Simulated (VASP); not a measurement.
# Si2W (I4/mmm) in VASP: notebook

Runs on Si2W. Level: PBE. Tasks: single point.

Everything below comes from runs of VASP 6.6.1. Logs are shortened: lines on timing, memory, paths and dates and some standing lists are left out, and cuts for length are marked.

### Step 1. The cell of the first run

Symmetry: I4/mmm, No. 139, tetragonal system. The conventional cell has a = 3.383 Å, b = 3.383 Å, c = 7.170 Å, α = 90.00°, β = 90.00°, γ = 90.00°. Si (site symmetry 4mm) has 5 Si at 2.37 to 2.68 Å and 5 W at 2.40 to 2.67 Å within 3.1 Å. Within 3.2 Å of W (site symmetry 4/mmm) lie 10 Si at 2.40 to 2.67 Å.

### Step 2. Single point, PBE (13.67 Å³/atom, c/a of the conventional cell at fixed volume 2.1195)

The input, INCAR:

```
SYSTEM = Si2W
ALGO = Normal
EDIFF = 1E-6
ENCUT = 520
GGA = PE
ISIF = 2
ISMEAR = 0
LASPH = .True.
LCHARG = .False.
LREAL = .False.
LWAVE = .False.
NBANDS = 18
NELM = 60
PREC = Accurate
SIGMA = 0.15
```

The input, KPOINTS:

```
k-points
0
Gamma
  18 18 18
  0 0 0
```

The input, POSCAR:

```
Si2W
1.0
   -1.6913662915      1.6913662915      3.5848508548
    1.6913662915     -1.6913662915      3.5848508548
    1.6913662915      1.6913662915     -3.5848508548
Si W
2 1
Direct
    0.3345726944      0.3345726944      0.0000000000
    0.6654273056      0.6654273056      0.0000000000
    0.0000000000      0.0000000000      0.0000000000
```

Potentials or basis: VASP PAW PBE potentials, release 64 (Si, W_sv).

The run is started by

```console
> cat potpaw_PBE.64/Si/POTCAR potpaw_PBE.64/W_sv/POTCAR > POTCAR
> mpirun -np 1 vasp_std > vasp.out
```

OUTCAR:

```text
SYSTEM = Si2W
   EDIFF = 1E-6
   ENCUT = 520
   GGA = PE
   ISIF = 2
   ISMEAR = 0
   LASPH = .True.
   LREAL = .False.
   NELM = 60
   PREC = Accurate

 ion  position               nearest neighbor table
   1  0.335  0.335  0.000-   2 2.37   3 2.40   3 2.67   3 2.67   3 2.67   3 2.67   2 2.68   2 2.68
                             2 2.68   2 2.68
   2  0.665  0.665  0.000-   1 2.37   3 2.40   3 2.67   3 2.67   3 2.67   3 2.67   1 2.68   1 2.68
                             1 2.68   1 2.68
   3  0.000  0.000  0.000-   1 2.40   2 2.40   2 2.67   1 2.67   2 2.67   2 2.67   2 2.67   1 2.67
                             1 2.67   1 2.67

  LATTYP: Found a body centered tetragonal cell.
 ALAT       =     3.3827325830
 C/A-ratio  =     2.1195000000

  Lattice vectors:

 A1 = (  -1.6913662915,   1.6913662915,   3.5848508548)
 A2 = (   1.6913662915,  -1.6913662915,   3.5848508548)
 A3 = (   1.6913662915,   1.6913662915,  -3.5848508548)

Analysis of symmetry for initial positions (statically):
=====================================================================
 Subroutine PRICEL returns:
 Original cell was already a primitive cell.

 Routine SETGRP: Setting up the symmetry group for a
 body centered tetragonal supercell.

 Subroutine GETGRP returns: Found 16 space group operations
 (whereof 16 operations were pure point group operations)
 out of a pool of 16 trial point group operations.

The static configuration has the point symmetry D_4h.

Analysis of symmetry for dynamics (positions and initial velocities):
=====================================================================
 Subroutine PRICEL returns:
 Original cell was already a primitive cell.

 Routine SETGRP: Setting up the symmetry group for a
 body centered tetragonal supercell.

 Subroutine GETGRP returns: Found 16 space group operations
 (whereof 16 operations were pure point group operations)
 out of a pool of 16 trial point group operations.

The dynamic configuration has the point symmetry D_4h.

 Subroutine INISYM returns: Found 16 space group operations
 (whereof 16 operations are pure point group operations),
 and found     1 'primitive' translations

----------------------------------------------------------------------------------------

                                     Primitive cell

  volume of cell :      41.0210

  direct lattice vectors                    reciprocal lattice vectors
    -1.691366292  1.691366292  3.584850855     0.000000000  0.295618993  0.139475816
     1.691366292 -1.691366292  3.584850855     0.295618993  0.000000000  0.139475816
     1.691366292  1.691366292 -3.584850855     0.295618993  0.295618993  0.000000000

  length of vectors
     4.309593428  4.309593428  4.309593428     0.326870146  0.326870146  0.418068389

  position of ions in fractional coordinates (direct lattice)
     0.334572694  0.334572694  0.000000000
     0.665427306  0.665427306  0.000000000
     0.000000000  0.000000000  0.000000000

  ion indices of the primitive-cell ions
   primitive index   ion index
                 1           1
                 2           2
                 3           3

----------------------------------------------------------------------------------------

 KPOINTS: k-points

Automatic generation of k-mesh.
 Grid dimensions read from file:
 generate k-points for:   18   18   18

 Generating k-lattice:

  Cartesian coordinates                     Fractional coordinates (reciprocal lattice)
     0.000000000  0.016423277  0.007748656     0.055555556  0.000000000 -0.000000000
     0.016423277  0.000000000  0.007748656     0.000000000  0.055555556 -0.000000000
     0.016423277  0.016423277  0.000000000     0.000000000  0.000000000  0.055555556

  Length of vectors
     0.018159453  0.018159453  0.023226022

  Shift w.r.t. Gamma in fractional coordinates (k-lattice)
     0.000000000  0.000000000  0.000000000

 Subroutine IBZKPT returns following result:
 ===========================================

 Found    480 irreducible k-points:

 Following reciprocal coordinates:
            Coordinates               Weight
  0.000000  0.000000  0.000000      1.000000
  0.055556 -0.000000  0.000000      8.000000
  0.111111 -0.000000  0.000000      8.000000
  0.166667  0.000000 -0.000000      8.000000
  0.222222  0.000000  0.000000      8.000000
  0.277778  0.000000  0.000000      8.000000
[... 16 lines left out ...]
 -0.277778  0.055556 -0.000000     16.000000
 -0.222222  0.055556  0.000000     16.000000
 [... further k-points ...]
   k-points           NKPTS =    480   k-points in BZ     NKDIM =    480   number of bands    NBANDS=     18
   number of dos      NEDOS =    301   number of ions     NIONS =      3
   total plane-waves  NPLWV =  32768
   dimension x,y,z NGX =    32 NGY =   32 NGZ =   32
   dimension x,y,z NGXF=    64 NGYF=   64 NGZF=   64
   ions per type =               2   1
   NGX,Y,Z   is equivalent  to a cutoff of  12.34, 12.34, 12.34 a.u.
   NGXF,Y,Z  is equivalent  to a cutoff of  24.69, 24.69, 24.69 a.u.
 SYSTEM =  Si2W
   PREC   = accura    normal or accurate (medium, high low for compatibility)
   ISTART =      0    job   : 0-new  1-cont  2-samecut
   ICHARG =      2    charge: 1-file 2-atom 10-const
   ISPIN  =      1    spin polarized calculation?
   LNONCOLLINEAR =      F non collinear calculations
   LSORBIT =      F    spin-orbit coupling
   LASPH  =      T    aspherical Exc in radial PAW
   ENCUT  =  520.0 eV  38.22 Ry    6.18 a.u.   8.01  8.01  8.01*2*pi/ulx,y,z
   NELM   =     60;   NELMIN=  2; NELMDL= -5     # of ELM steps
   EDIFF  = 0.1E-05   stopping-criterion for ELM
   LREAL  =      F    real-space projection
   EDIFFG = 0.1E-04   stopping-criterion for IOM
   NSW    =      0    number of steps for IOM
   IBRION =     -1    ionic relax: 0-MD 1-quasi-New 2-CG
   NFREE  =      0    steps in history (QN), initial steepest desc. (CG)
   ISIF   =      2    stress and relaxation
   ISYM   =      2    0-nonsym 1-usesym 2-fastsym
   POTIM  = 0.5000    time-step for ionic-motion
   TEBEG  =    0.0;   TEEND  =   0.0 temperature during run
   PSTRESS=    0.0 pullay stress
   NELECT =      22.0000    total number of electrons
   NUPDOWN=      -1.0000    fix difference up-down
   EMIN   =  10.00;   EMAX   =-10.00  energy-range for DOS
   EFERMI =   0.00;   METHOD = LEGACY
   ISMEAR =     0;   SIGMA  =   0.15  broadening in eV -4-tet -1-fermi 0-gaus
   EFERMI_NEDOS =   21; number of points for ismear=-14 and -15
   IALGO  =     38    algorithm
   IMIX   =      4    mixing-type and parameters
     AMIX     =   0.40;   BMIX     =  1.00
     AMIX_MAG =   1.60;   BMIX_MAG =  1.00
  volume/ion in A,a.u.               =      13.67        92.27
  Fermi-wavevector in a.u.,A,eV,Ry     =   1.330088  2.513501 24.070517  1.769133
  Thomas-Fermi vector in A             =   2.459201
   LORBIT       =      0    0 simple, 1 ext, 2 COOP (PROOUT), +10 PAW based schemes
   GGA     = PE    functional components
   LHFCALC =     F    Hartree Fock is set to
   AEXX    =    0.0000 exact exchange contribution
   IVDW    =     0    specifies the selected vdW correction
   LEPSILON=     F    determine dielectric tensor
   LRPA    =     F    only Hartree local field effects (RPA)
 non-spin polarized calculation
 Gauss-broadening in eV      SIGMA  =   0.15
  energy-cutoff  :      520.00
  volume of cell :       41.02
 maximum number of plane-waves:      1126
   NGX = 15   NGY = 15   NGZ = 15

 number of electron      21.9999999 magnetization

 Free energy of the ion-electron system (eV)
  ---------------------------------------------------
  ext. energy  EPLUGINS =         0.00000000
  ---------------------------------------------------
  free energy    TOTEN  =       -24.04288918 eV

  energy without entropy =      -24.03820896  energy(sigma->0) =      -24.04054907

 E-fermi :  11.4562     XC(G=0): -12.4296

 val. band max:       11.4290989442   @ k =  -0.1667  -0.2222   0.1667
 cond. band min:      11.4639784973   @ k =  -0.3889   0.5000   0.3889
 fundamental gap:      0.0348795531
 Fermi energy:        11.4562103171

 k-point     1 :       0.0000    0.0000    0.0000
  band No.  band energies     occupation
      1     -62.1673      2.00000
      2     -26.4957      2.00000
      3     -26.4957      2.00000
      4     -26.3671      2.00000
      5      -2.2323      2.00000
      6       5.2926      2.00000
[... 10 lines left out ...]
     17      18.0290      0.00000
     18      18.0290      0.00000

 k-point     2 :       0.0556   -0.0000    0.0000
  band No.  band energies     occupation
      1     -62.1673      2.00000
      2     -26.4997      2.00000
      3     -26.4954      2.00000
      4     -26.3671      2.00000
      5      -2.1768      2.00000
      6       5.2907      2.00000
[... 10 lines left out ...]
     17      17.9844      0.00000
     18      18.1539      0.00000

 k-point     3 :       0.1111   -0.0000    0.0000
  band No.  band energies     occupation
      1     -62.1670      2.00000
      2     -26.5109      2.00000
      3     -26.4945      2.00000
      4     -26.3672      2.00000
      5      -2.0113      2.00000
      6       5.2704      2.00000
[... 10 lines left out ...]
     17      17.8550      0.00000
     18      18.4439      0.00000

 k-point     4 :       0.1667    0.0000   -0.0000
  band No.  band energies     occupation
      1     -62.1665      2.00000
      2     -26.5281      2.00000
      3     -26.4931      2.00000
      4     -26.3672      2.00000
      5      -1.7391      2.00000
      6       5.1775      2.00000
[... 375 lines left out ...]
      4     -26.3660      2.00000
      5      -0.4174      2.00000
      6       4.0210      2.00000
[... 10 lines left out ...]
     17      18.7791      0.00000
     18      19.5587      0.00000

 k-point    23 :      -0.2778    0.0556   -0.0000
  band No.  band energies     occupation
      1     -62.1651      2.00000
      2     -26.5707      2.00000
      3     -26.4932      2.00000
      4     -26.3659      2.00000
      5      -0.9496      2.00000
      6       4.6710      2.00000
[... 10 lines left out ...]
     17      18.0684      0.00000
     18      19.6177      0.00000

 k-point    24 :      -0.2222    0.0556    0.0000
  band No.  band energies     occupation
      1     -62.1658      2.00000
      2     -26.5485      2.00000
      3     -26.4950      2.00000
      4     -26.3659      2.00000
      5      -1.3965      2.00000
      6       5.1775      2.00000
[... 10 lines left out ...]
     17      17.6413      0.00000
     18      19.4887      0.00000

 [... further k-points ...]
[... 5 lines left out ...]
  --------------------------------------------------------------------------------------
  -------------------------------------------------------------------------------------
  Total       -3.7171300     -3.7171300     13.9574844      0.0000000      0.0000000      0.0000000
  in kB     -145.1817094   -145.1817094    545.1440890      0.0000000      0.0000000      0.0000000
  external PRESSURE =      84.9268901 kB  Pullay stress =       0.0000000 kB

 VOLUME and BASIS-vectors are now :
 -----------------------------------------------------------------------------
  energy-cutoff  :      520.00
  volume of cell :       41.02
      direct lattice vectors                 reciprocal lattice vectors
    -1.691366292  1.691366292  3.584850855     0.000000000  0.295618993  0.139475816
     1.691366292 -1.691366292  3.584850855     0.295618993  0.000000000  0.139475816
     1.691366292  1.691366292 -3.584850855     0.295618993  0.295618993  0.000000000

 POSITION                                       TOTAL-FORCE (eV/Angst)
 -----------------------------------------------------------------------------------
      0.00000      0.00000      2.39879         0.000000      0.000000      0.268757
      0.00000      0.00000      4.77092        -0.000000     -0.000000     -0.268757
      0.00000      0.00000      0.00000        -0.000000     -0.000000      0.000000
 -----------------------------------------------------------------------------------
    total drift:                               -0.000000      0.000000      0.000000

  FREE ENERGIE OF THE ION-ELECTRON SYSTEM (eV)
  ---------------------------------------------------
  free  energy   TOTEN  =       -24.0428891756 eV

  energy  without entropy=      -24.0382089619  energy(sigma->0) =      -24.04054907
```

It took 3.6 min on 1 thread of Intel Xeon Platinum 8259CL at 2.50GHz (Skylake/Cascade Lake), shared host; peak memory 0.44 GiB.

What came out:

```yaml
Free_energy: -24.0429 eV
Pressure: 8.5 GPa
Largest_force: 0.269 eV/Å
Band_gap_on_the_k_mesh: zero (bands 11 and 12 overlap by 0.50 eV)
```

Forces on the atoms (eV/Å):
```
Si   0.000  0.000  0.269
Si   0.000  0.000 -0.269
W    0.000  0.000  0.000
```

Caveat: the cell differs from its parent crystal (c/a of the conventional cell at fixed volume 2.1195); the stress differs along the axes, from -15 to 55 GPa; spin-orbit coupling is left out, which moves the levels of the heavy elements.

[end of part 1 of 2]

The gap in the log of VASP goes by the Fermi energy; the results here count the filled bands.